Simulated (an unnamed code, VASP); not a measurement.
# One calculation of Ta2Ga, two programs

```
Ta Ga
1.0
    -1.71777    1.71777    4.39708
     1.71777   -1.71777    4.39708
     1.71777    1.71777   -4.39708
Ta Ga
2 1
Cartesian
  0.0000 0.0000 5.8520
  0.0000 0.0000 2.9421
  0.0000 0.0000 0.0000
```

Alike in both runs: functional PBE; k mesh 18 × 18 × 18; occupations gaussian, width 0.1 eV; no spin polarisation.

The unnamed code relaxed the structure, and its values are those at the end. VASP's run is a single point on that final structure, the one shown.

|  | VASP | unnamed code |
| --- | --- | --- |
| version | VASP 6.6.1 | unnamed code |
| potentials or method | VASP PAW PBE potentials, release 64 (Ta_pv, Ga_d) | scalar-relativistic, plane waves, PAW |
| plane-wave cutoff (eV) | 520 | 420 |
| valence electrons in the cell | 35 | 39 |

|  | VASP | unnamed code | unnamed code less VASP |
| --- | --- | --- | --- |
| gap on the k mesh at the Fermi level (eV) | none | none | - |
| pressure (GPa) | 0.1 | 0.0 | -0.17 |
| rms of the force components (eV/Å) | 0.006 | 0.001 | -0.0055 |

A gap of «none» marks a metal or a gap that the smearing closes. VASP's potentials hold 35 valence electrons a cell and the unnamed code's 39, so a difference there can come from the potentials and not from the codes.

Neither program's run includes spin-orbit coupling.

Cost of the runs:

|  | unnamed code | VASP |
| --- | --- | --- |
| wall time | 89 s | not given |
| run on | 1 thread | 1 core |
| processor | Arm Neoverse V1 | Intel Xeon Platinum 8559C (Emerald Rapids) |
| launch command | `dft run input.yaml --threads 1 --pin off --max-ram 2560MiB --backend cpu --events-out ev --progress --plain --runs-dir out` | `mpirun -np 1 vasp_std > vasp.out` |

Each time is that of a single run on a host shared with other jobs, which can slow it. The unnamed code's time covers its whole relaxation, of 2 steps. The unnamed code was a development build.
